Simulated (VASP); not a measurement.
# TlS (Pm-3m) in VASP: a series of runs

TlS is run at these levels: LDA; tasks: single point.

Everything below comes from runs of VASP 6.6.1. Logs are shortened: lines on timing, memory, paths and dates and some standing lists are left out, and cuts for length are marked.

## Step 1: The cell of the first run

It takes space group Pm-3m (No. 221, cubic). The conventional cell has a = 3.266 Å, b = 3.266 Å, c = 3.266 Å, α = 90.00°, β = 90.00°, γ = 90.00°. Within 3.7 Å of Tl (site symmetry m-3m) lie 8 S at 2.83 Å and 6 Tl at 3.27 Å. Within 3.7 Å of S (site symmetry m-3m) lie 8 Tl at 2.83 Å and 6 S at 3.27 Å.

## Step 2: Single point, LDA

Input file INCAR:

```
SYSTEM = TlS
PREC = Accurate ; ENCUT = 520
EDIFF = 1E-6 ; ISMEAR = 1
SIGMA = 0.1 ; LREAL = .FALSE.
LASPH = .TRUE. ; NELM = 100
ALGO = Normal ; ISIF = 2
LWAVE = .FALSE. ; LCHARG = .TRUE.
GGA = CA ; LELF = .TRUE.
LVHAR = .TRUE. ; NBANDS = 16
```

Input file KPOINTS:

```
Automatic mesh
0
G
  8 8 8
  0 0 0
```

Input file POSCAR:

```
TlS
1.0
    3.2662519962      0.0000000000      0.0000000000
    0.0000000000      3.2662519962      0.0000000000
    0.0000000000      0.0000000000      3.2662519962
Tl S
1 1
Direct
    0.5000000000      0.5000000000      0.5000000000
    0.0000000000      0.0000000000      0.0000000000
```

Potentials or basis: VASP PAW LDA potentials, release 64 (Tl_d, S).

Launch:

```
cat potpaw_LDA.64/Tl_d/POTCAR potpaw_LDA.64/S/POTCAR > POTCAR
mpirun -np 1 vasp_std > vasp.out
```

OUTCAR:

```text
SYSTEM = TlS
   PREC = Accurate
   ENCUT = 520
   EDIFF = 1E-6
   ISMEAR = 1
   LREAL = .FALSE.
   LASPH = .TRUE.
   NELM = 100
   ISIF = 2
   GGA = CA

 ion  position               nearest neighbor table
   1  0.500  0.500  0.500-   2 2.83   2 2.83   2 2.83   2 2.83   2 2.83   2 2.83   2 2.83   2 2.83

   2  0.000  0.000  0.000-   1 2.83   1 2.83   1 2.83   1 2.83   1 2.83   1 2.83   1 2.83   1 2.83

  LATTYP: Found a simple cubic cell.
 ALAT       =     3.2662519962

  Lattice vectors:

 A1 = (   3.2662519962,   0.0000000000,   0.0000000000)
 A2 = (   0.0000000000,   3.2662519962,   0.0000000000)
 A3 = (   0.0000000000,   0.0000000000,   3.2662519962)

Analysis of symmetry for initial positions (statically):
=====================================================================
 Subroutine PRICEL returns:
 Original cell was already a primitive cell.

 Routine SETGRP: Setting up the symmetry group for a
 simple cubic supercell.

 Subroutine GETGRP returns: Found 48 space group operations
 (whereof 48 operations were pure point group operations)
 out of a pool of 48 trial point group operations.

The static configuration has the point symmetry O_h .

Analysis of symmetry for dynamics (positions and initial velocities):
=====================================================================
 Subroutine PRICEL returns:
 Original cell was already a primitive cell.

 Routine SETGRP: Setting up the symmetry group for a
 simple cubic supercell.

 Subroutine GETGRP returns: Found 48 space group operations
 (whereof 48 operations were pure point group operations)
 out of a pool of 48 trial point group operations.

The dynamic configuration has the point symmetry O_h .

 Subroutine INISYM returns: Found 48 space group operations
 (whereof 48 operations are pure point group operations),
 and found     1 'primitive' translations

----------------------------------------------------------------------------------------

                                     Primitive cell

  volume of cell :      34.8457

  direct lattice vectors                    reciprocal lattice vectors
     3.266251996  0.000000000  0.000000000     0.306161313  0.000000000  0.000000000
     0.000000000  3.266251996  0.000000000     0.000000000  0.306161313  0.000000000
     0.000000000  0.000000000  3.266251996     0.000000000  0.000000000  0.306161313

  length of vectors
     3.266251996  3.266251996  3.266251996     0.306161313  0.306161313  0.306161313

  position of ions in fractional coordinates (direct lattice)
     0.500000000  0.500000000  0.500000000
[... 79 lines left out ...]
   LREAL  =      F    real-space projection
   EDIFFG = 0.1E-04   stopping-criterion for IOM
   NSW    =      0    number of steps for IOM
   IBRION =     -1    ionic relax: 0-MD 1-quasi-New 2-CG
   NFREE  =      0    steps in history (QN), initial steepest desc. (CG)
   ISIF   =      2    stress and relaxation
   ISYM   =      2    0-nonsym 1-usesym 2-fastsym
   POTIM  = 0.5000    time-step for ionic-motion
   TEBEG  =    0.0;   TEEND  =   0.0 temperature during run
   PSTRESS=    0.0 pullay stress
   NELECT =      19.0000    total number of electrons
   NUPDOWN=      -1.0000    fix difference up-down
   EMIN   =  10.00;   EMAX   =-10.00  energy-range for DOS
   EFERMI =   0.00;   METHOD = LEGACY
   ISMEAR =     1;   SIGMA  =   0.10  broadening in eV -4-tet -1-fermi 0-gaus
   EFERMI_NEDOS =   21; number of points for ismear=-14 and -15
   IALGO  =     38    algorithm
   IMIX   =      4    mixing-type and parameters
     AMIX     =   0.40;   BMIX     =  1.00
     AMIX_MAG =   1.60;   BMIX_MAG =  1.00
  volume/ion in A,a.u.               =      17.42       117.58
  Fermi-wavevector in a.u.,A,eV,Ry     =   1.337446  2.527407 24.337592  1.788763
  Thomas-Fermi vector in A             =   2.465994
   LORBIT       =      0    0 simple, 1 ext, 2 COOP (PROOUT), +10 PAW based schemes
   GGA     = CA    functional components
   LHFCALC =     F    Hartree Fock is set to
   AEXX    =    0.0000 exact exchange contribution
   IVDW    =     0    specifies the selected vdW correction
   LEPSILON=     F    determine dielectric tensor
   LRPA    =     F    only Hartree local field effects (RPA)
 non-spin polarized calculation
 Methfessel and Paxton  Order N= 1 SIGMA  =   0.10
  energy-cutoff  :      520.00
  volume of cell :       34.85
 maximum number of plane-waves:       968
   NGX = 13   NGY = 13   NGZ = 13

 number of electron      18.9999988 magnetization

 Free energy of the ion-electron system (eV)
  ---------------------------------------------------
  ext. energy  EPLUGINS =         0.00000000
  ---------------------------------------------------
  free energy    TOTEN  =        -7.25759039 eV

  energy without entropy =       -7.25622195  energy(sigma->0) =       -7.25713424

 E-fermi :   9.2364     XC(G=0): -12.0279

 val. band max:        9.2098371539   @ k =   0.2500   0.0000   0.0000
 cond. band min:       9.2381810263   @ k =   0.5000   0.5000   0.5000
 fundamental gap:      0.0283438725
 Fermi energy:         9.2363817670

 k-point     1 :       0.0000    0.0000    0.0000
  band No.  band energies     occupation
      1      -5.9047      2.00000
      2      -2.5689      2.00000
      3      -2.5689      2.00000
      4      -1.6691      2.00000
      5      -1.6691      2.00000
      6      -1.6691      2.00000
[... 433 lines left out ...]
      3      -2.0908      2.00000
      4      -2.0023      2.00000
      5      -1.4789      2.00000
      6      -0.6542      2.00000
[... 8 lines left out ...]
     15      21.9389      0.00000
     16      21.9899      0.00000

 [... further k-points ...]

------------------------ aborting loop because EDIFF is reached ----------------------------------------

  FORCE on cell =-STRESS in cart. coord.  units (eV):
  Direction    XX          YY          ZZ          XY          YZ          ZX
  --------------------------------------------------------------------------------------
  -------------------------------------------------------------------------------------
  Total        4.3826907      4.3826907      4.3826907      0.0000000      0.0000000     -0.0000000
  in kB      201.5126599    201.5126599    201.5126599      0.0000000      0.0000000     -0.0000000
  external PRESSURE =     201.5126599 kB  Pullay stress =       0.0000000 kB

 VOLUME and BASIS-vectors are now :
 -----------------------------------------------------------------------------
  energy-cutoff  :      520.00
  volume of cell :       34.85
      direct lattice vectors                 reciprocal lattice vectors
     3.266251996  0.000000000  0.000000000     0.306161313  0.000000000  0.000000000
     0.000000000  3.266251996  0.000000000     0.000000000  0.306161313  0.000000000
     0.000000000  0.000000000  3.266251996     0.000000000  0.000000000  0.306161313

 POSITION                                       TOTAL-FORCE (eV/Angst)
 -----------------------------------------------------------------------------------
      1.63313      1.63313      1.63313         0.000000      0.000000      0.000000
      0.00000      0.00000      0.00000         0.000000      0.000000      0.000000
 -----------------------------------------------------------------------------------
    total drift:                                0.000000     -0.000000     -0.000000

  FREE ENERGIE OF THE ION-ELECTRON SYSTEM (eV)
  ---------------------------------------------------
  free  energy   TOTEN  =        -7.2575903905 eV

  energy  without entropy=       -7.2562219514  energy(sigma->0) =       -7.25713424
```

Run time: 7.1 s. Hardware: 1 thread of Intel Xeon 8481C, shared host; peak memory 0.14 GiB.

Results:

* Free energy: -7.2576 eV
* Pressure: 20.2 GPa
* Band gap on the k mesh: zero (an odd number of electrons rules out a gap without spin polarisation)

Levels at points of the mesh, in eV from the Fermi level:
```tsv
k point	band 6	band 7	band 8	band 9	band 10	band 11	band 12	band 13	band 14	band 15
(0.00, 0.00, 0.00)	-10.91	-3.49	-1.99	-1.99	-1.99	6.26	6.26	11.36	11.36	11.36
(0.50, 0.00, 0.00)	-10.86	-8.49	-0.15	-0.15	2.36	2.67	6.01	6.01	6.15	12.90
(0.50, 0.50, 0.00)	-9.47	-5.90	-5.90	-4.62	-0.32	6.91	6.91	8.62	10.89	11.34
(0.50, 0.50, 0.50)	-10.57	-2.48	-2.48	-2.48	-1.53	0.00	0.00	0.00	18.32	18.33
```

Caveat: the cell stands under pressure; spin-orbit coupling is left out, which moves the levels of the heavy elements; an odd number of electrons without spin polarisation forces a metal; a magnetic or distorted state may lie lower.

## Step 3: Single point, LDA

This run uses another cell than the first one, of 18.77 Å³/atom.

Input file INCAR:

```
SYSTEM = TlS
PREC     = Accurate       ! precision mode
ENCUT    = 520            ! plane-wave cutoff, eV
EDIFF    = 1E-6           ! SCF threshold, eV
ISMEAR   = 1              ! smearing method
SIGMA    = 0.1            ! smearing width, eV
LREAL    = .False.        ! projectors in reciprocal space
LASPH    = .True.         ! aspherical terms in the spheres
NELM     = 60             ! most SCF steps
ALGO     = Normal         ! electronic algorithm
ISIF     = 2              ! what is computed and relaxed
LWAVE    = .False.        ! write WAVECAR
LCHARG   = .False.        ! write CHGCAR
NBANDS   = 16             ! bands
```

Input file KPOINTS:

```
Automatic mesh
0
Gamma
  8 8 8
  0 0 0
```

Input file POSCAR:

```
TlS
1.0
    3.3480575735      0.0000000000      0.0000000000
    0.0000000000      3.3480575735      0.0000000000
    0.0000000000      0.0000000000      3.3480575735
Tl S
1 1
Direct
    0.5000000000      0.5000000000      0.5000000000
    0.0000000000      0.0000000000      0.0000000000
```

Potentials or basis: VASP PAW LDA potentials, release 64 (Tl_d, S).

Launch:

```
cat potpaw_LDA.64/Tl_d/POTCAR potpaw_LDA.64/S/POTCAR > POTCAR
mpirun -np 1 vasp_std > vasp.out
```

Run time: 16 s. Hardware: 1 thread of Intel Xeon 8481C, shared host; peak memory 0.15 GiB.

It converged, with:

- Free energy: -7.5086 eV
- Pressure: 10.1 GPa
- Band gap on the k mesh: zero (an odd number of electrons rules out a gap without spin polarisation)

Levels at points of the mesh, in eV from the Fermi level:
```
           k point  band 7  band 8  band 9  band 10  band 11  band 12  band 13  band 14
(0.00, 0.00, 0.00)   -3.70   -1.68   -1.68    -1.68     6.43     6.43    10.72    10.72
(0.50, 0.00, 0.00)   -8.03   -0.08   -0.08     2.28     2.36     6.08     6.08     6.55
(0.50, 0.50, 0.00)   -5.26   -5.26   -4.44    -0.17     6.69     6.69     8.59    10.37
(0.50, 0.50, 0.50)   -2.27   -2.27   -2.27    -1.71     0.39     0.39     0.39    17.66
```

Caveat: the cell stands under pressure; spin-orbit coupling is left out, which moves the levels of the heavy elements; an odd number of electrons without spin polarisation forces a metal; a magnetic or distorted state may lie lower.

The gap in the log of VASP goes by the Fermi energy; the results here count the filled bands.